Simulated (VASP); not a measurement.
# FeO (rocksalt type) (Fm-3m) in VASP: a series of runs, part 2 of 2

VASP 6.6.1. The steps go on from the part before.

## 4. Electric field gradients, PBE, collinear spin, ferromagnetic start (volume scaled by 1.06)

Input file INCAR:

```
  PREC = Accurate
  ENCUT = 520
  EDIFF = 1E-8
  ISMEAR = -1
  SIGMA = 0.08
  LREAL = F
  LASPH = T
  NELM = 150
  ALGO = Normal
  ISIF = 2
  LWAVE = F
  LCHARG = F
  ISPIN = 2
  MAGMOM = 3 0
  LORBIT = 11
  LMAXMIX = 4
  GGA = PE
  LEFG = T
  NBANDS = 18
```

Input file KPOINTS:

```
regular mesh
0
Gamma
  16 16 16
```

Input file POSCAR:

```
FeO
1.0
    0.0000000000      2.1972213810      2.1972213810
    2.1972213810      0.0000000000      2.1972213810
    2.1972213810      2.1972213810      0.0000000000
Fe O
1 1
Direct
    0.0000000000      0.0000000000      0.0000000000
    0.5000000000      0.5000000000      0.5000000000
```

Potentials or basis: VASP PAW PBE potentials, release 64 (Fe, O).

On the command line:

```
$ cat potpaw_PBE.64/Fe/POTCAR potpaw_PBE.64/O/POTCAR > POTCAR
$ mpirun -np 1 vasp_std > vasp.out
```

OUTCAR:

```text
PREC = Accurate
   ENCUT = 520
   EDIFF = 1E-8
   ISMEAR = -1
   LREAL = F
   LASPH = T
   NELM = 150
   ISIF = 2
   ISPIN = 2
   LORBIT = 11
   GGA = PE

 ion  position               nearest neighbor table
   1  0.000  0.000  0.000-   2 2.20   2 2.20   2 2.20   2 2.20   2 2.20   2 2.20
   2  0.500  0.500  0.500-   1 2.20   1 2.20   1 2.20   1 2.20   1 2.20   1 2.20

  LATTYP: Found a face centered cubic cell.
 ALAT       =     4.3944427620

  Lattice vectors:

 A1 = (   0.0000000000,   2.1972213810,   2.1972213810)
 A2 = (   2.1972213810,   0.0000000000,   2.1972213810)
 A3 = (   2.1972213810,   2.1972213810,   0.0000000000)

Analysis of symmetry for initial positions (statically):
=====================================================================
 Subroutine PRICEL returns:
 Original cell was already a primitive cell.

 Routine SETGRP: Setting up the symmetry group for a
 face centered cubic supercell.

 Subroutine GETGRP returns: Found 48 space group operations
 (whereof 48 operations were pure point group operations)
 out of a pool of 48 trial point group operations.

The static configuration has the point symmetry O_h .

Analysis of symmetry for dynamics (positions and initial velocities):
=====================================================================
 Subroutine PRICEL returns:
 Original cell was already a primitive cell.

 Routine SETGRP: Setting up the symmetry group for a
 face centered cubic supercell.

 Subroutine GETGRP returns: Found 48 space group operations
 (whereof 48 operations were pure point group operations)
 out of a pool of 48 trial point group operations.

The dynamic configuration has the point symmetry O_h .

Analysis of structural, dynamic, and magnetic symmetry:
=====================================================================
 Subroutine PRICEL returns:
 Original cell was already a primitive cell.

 Routine SETGRP: Setting up the symmetry group for a
 face centered cubic supercell.

 Subroutine GETGRP returns: Found 48 space group operations
 (whereof 48 operations were pure point group operations)
 out of a pool of 48 trial point group operations.

The overall configuration has the point symmetry O_h .

 Subroutine INISYM returns: Found 48 space group operations
 (whereof 48 operations are pure point group operations),
 and found     1 'primitive' translations

----------------------------------------------------------------------------------------

                                     Primitive cell

  volume of cell :      21.2154

  direct lattice vectors                    reciprocal lattice vectors
     0.000000000  2.197221381  2.197221381    -0.227560138  0.227560138  0.227560138
     2.197221381  0.000000000  2.197221381     0.227560138 -0.227560138  0.227560138
     2.197221381  2.197221381  0.000000000     0.227560138  0.227560138 -0.227560138

  length of vectors
     3.107340277  3.107340277  3.107340277     0.394145720  0.394145720  0.394145720

[... 102 lines left out ...]
  Fermi-wavevector in a.u.,A,eV,Ry     =   1.425281  2.693390 27.639211  2.031425
  Thomas-Fermi vector in A             =   2.545682
   LORBIT       =     11    0 simple, 1 ext, 2 COOP (PROOUT), +10 PAW based schemes
   GGA     = PE    functional components
   LHFCALC =     F    Hartree Fock is set to
   AEXX    =    0.0000 exact exchange contribution
   IVDW    =     0    specifies the selected vdW correction
   LEPSILON=     F    determine dielectric tensor
   LRPA    =     F    only Hartree local field effects (RPA)
 spin polarized calculation
  energy-cutoff  :      520.00
  volume of cell :       21.22
 maximum number of plane-waves:       588
   NGX = 11   NGY = 11   NGZ = 11

 number of electron      14.0000002 magnetization       4.0013377

 Free energy of the ion-electron system (eV)
  ---------------------------------------------------
  ext. energy  EPLUGINS =         0.00000000
  ---------------------------------------------------
  free energy    TOTEN  =       -14.90986029 eV

  energy without entropy =      -14.87711209  energy(sigma->0) =      -14.89348619

 E-fermi :   5.5784     XC(G=0): -11.8476

 val. band max:        5.5674373320   @ k =  -0.2500   0.4375   0.1875
 cond. band min:       5.5793236632   @ k =  -0.2500   0.4375   0.1875
 fundamental gap:      0.0118863313
 Fermi energy:         5.5783831531

 spin component 1

 k-point     1 :       0.0000    0.0000    0.0000
  band No.  band energies     occupation
      1     -14.6724      1.00000
      2       1.7777      1.00000
      3       1.7777      1.00000
      4       1.7777      1.00000
      5       1.9264      1.00000
      6       1.9264      1.00000
[... 493 lines left out ...]
     17      26.7297      0.00000
     18      29.3922      0.00000

 [... further k-points ...]

 spin component 2

 k-point     1 :       0.0000    0.0000    0.0000
  band No.  band energies     occupation
      1     -14.1587      1.00000
      2       2.5277      1.00000
      3       2.5277      1.00000
      4       2.5277      1.00000
      5       4.9314      0.99969
      6       4.9317      0.99969
[... 493 lines left out ...]
     17      28.0875      0.00000
     18      30.5098      0.00000

 [... further k-points ...]
[... 5 lines left out ...]
  --------------------------------------------------------------------------------------
  -------------------------------------------------------------------------------------
  Total       -1.2462672     -1.2462672     -1.2462672      0.0000000     -0.0000000      0.0000000
  in kB      -94.1174842    -94.1174842    -94.1174842      0.0000000     -0.0000000      0.0000000
  external PRESSURE =     -94.1174842 kB  Pullay stress =       0.0000000 kB

 VOLUME and BASIS-vectors are now :
 -----------------------------------------------------------------------------
  energy-cutoff  :      520.00
  volume of cell :       21.22
      direct lattice vectors                 reciprocal lattice vectors
     0.000000000  2.197221381  2.197221381    -0.227560138  0.227560138  0.227560138
     2.197221381  0.000000000  2.197221381     0.227560138 -0.227560138  0.227560138
     2.197221381  2.197221381  0.000000000     0.227560138  0.227560138 -0.227560138

 POSITION                                       TOTAL-FORCE (eV/Angst)
 -----------------------------------------------------------------------------------
      0.00000      0.00000      0.00000         0.000000      0.000000     -0.000000
      2.19722      2.19722      2.19722        -0.000000      0.000000      0.000000
 -----------------------------------------------------------------------------------
    total drift:                                0.000000     -0.000000      0.000000

  FREE ENERGIE OF THE ION-ELECTRON SYSTEM (eV)
  ---------------------------------------------------
  free  energy   TOTEN  =       -14.9098602870 eV

  energy  without entropy=      -14.8771120911  energy(sigma->0) =      -14.89348619

 Electric field gradients (V/A^2)
---------------------------------------------------------------------
 ion       V_xx      V_yy      V_zz      V_xy      V_xz      V_yz
---------------------------------------------------------------------
   1       0.000    -0.000    -0.000    -0.002    -0.002    -0.002
   2       0.000    -0.000     0.000    -0.001    -0.001    -0.001
---------------------------------------------------------------------

 Electric field gradients after diagonalization (V/A^2)
 (convention: |V_zz| > |V_xx| > |V_yy|)
----------------------------------------------------------------------
 ion       V_xx      V_yy      V_zz     asymmetry (V_yy - V_xx)/ V_zz
----------------------------------------------------------------------
   1       0.002     0.002    -0.003       0.000
   2       0.001     0.001    -0.002       0.000
----------------------------------------------------------------------

           NMR quadrupolar parameters

 Cq : quadrupolar parameter    Cq=e*Q*V_zz/h
 eta: asymmetry parameters     (V_yy - V_xx)/ V_zz
 Q  : nuclear electric quadrupole moment in mb (millibarn)
----------------------------------------------------------------------
 ion       Cq(MHz)       eta       Q (mb)
----------------------------------------------------------------------
   1      -0.000       0.000       1.000
   2      -0.000       0.000       1.000
----------------------------------------------------------------------

 total charge

# of ion       s       p       d       tot
------------------------------------------
    1        0.272   0.321   6.050   6.643
    2        1.557   3.408   0.000   4.964
--------------------------------------------------
tot          1.829   3.729   6.050  11.607

 magnetization (x)

# of ion       s       p       d       tot
------------------------------------------
    1        0.027   0.020   3.579   3.626
    2        0.028   0.263   0.000   0.290
--------------------------------------------------
tot          0.055   0.283   3.579   3.916
```

stdout:

```text
POSCAR found type information on POSCAR FeO
 POSCAR found :  2 types and       2 ions
 scaLAPACK will be used
 LDA part: xc-table for (Slater+PW92), standard interpolation
 POSCAR, INCAR and KPOINTS ok, starting setup
 FFT: planning ... GRIDC
 FFT: planning ... GRID_SOFT
 FFT: planning ... GRID
 WAVECAR not read
 entering main loop
ion   1

ion   2
```

Run time: 2.1 min. Hardware: 1 thread of AMD EPYC 7R13 (Zen 3), shared host; peak memory 0.18 GiB.

Results:

```
Free energy                                           : -14.9099 eV
Pressure                                              : -9.4 GPa
Band gap on the k mesh                                : zero (filled and empty bands overlap)
Net moment                                            : 4.00 μB per cell
Site moments                                          : Fe +3.63; O +0.29 μB
Valence electrons inside the program's atomic spheres : Fe 6.64; O 4.96
```

Levels at points of the mesh, in eV from the Fermi level:
Spin up:
```
           k point  band 6  band 7  band 8  band 9  band 10  band 11  band 12  band 13
(0.00, 0.00, 0.00)   -3.65   -3.58   -3.58   -3.58    -0.20    15.27    16.58    16.58
(0.50, 0.00, 0.00)   -3.08   -2.54   -0.50   -0.50     3.95     7.93    12.14    12.14
(0.50, 0.50, 0.00)   -3.31   -2.92   -2.84   -2.84     4.88     8.38    10.49    14.05
```
Spin down:
| k point | band 2 | band 3 | band 4 | band 5 | band 6 | band 7 | band 8 | band 9 |
| --- | --- | --- | --- | --- | --- | --- | --- | --- |
| (0.00, 0.00, 0.00) | -3.05 | -3.05 | -3.05 | -0.65 | -0.65 | -0.65 | 0.23 | 0.23 |
| (0.50, 0.00, 0.00) | -7.52 | -4.80 | -4.80 | 0.37 | 0.37 | 0.55 | 2.59 | 2.59 |
| (0.50, 0.50, 0.00) | -6.47 | -4.16 | -4.16 | -1.89 | 0.68 | 0.68 | 0.72 | 1.02 |

Caveat: without QUAD_EFG the Cq values of the log hold for a quadrupole moment of 1 mb, not for the nuclei; a cell with one magnetic atom can't hold antiferromagnetic order, which such compounds often take; semilocal functionals often make such compounds metallic where correlation or magnetic order opens a gap, which also shifts bond lengths.

## 5. The runs side by side

```tsv
cell	gap on the mesh (eV)	pressure (GPa)	moment (μB)
a = 3.048 Å, angles 60.0°, 2 atoms	none	0.1	4.00
a = 3.078 Å, angles 60.0°, 2 atoms	none	-5.0	4.00
a = 3.107 Å, angles 60.0°, 2 atoms	none	-9.4	4.00
```

Alike in all rows: task electric field gradients; level PBE; potentials or basis VASP PAW PBE potentials, release 64 (Fe, O); spin collinear, ferromagnetic start; k mesh 16 × 16 × 16; cutoff (eV) 520; smearing fermi-dirac 0.08 eV.

Caveats: a cell with one magnetic atom can't hold antiferromagnetic order, which such compounds often take; semilocal functionals often make such compounds metallic where correlation or magnetic order opens a gap, which also shifts bond lengths.

Absolute energies hang on the potentials; compare differences alone.
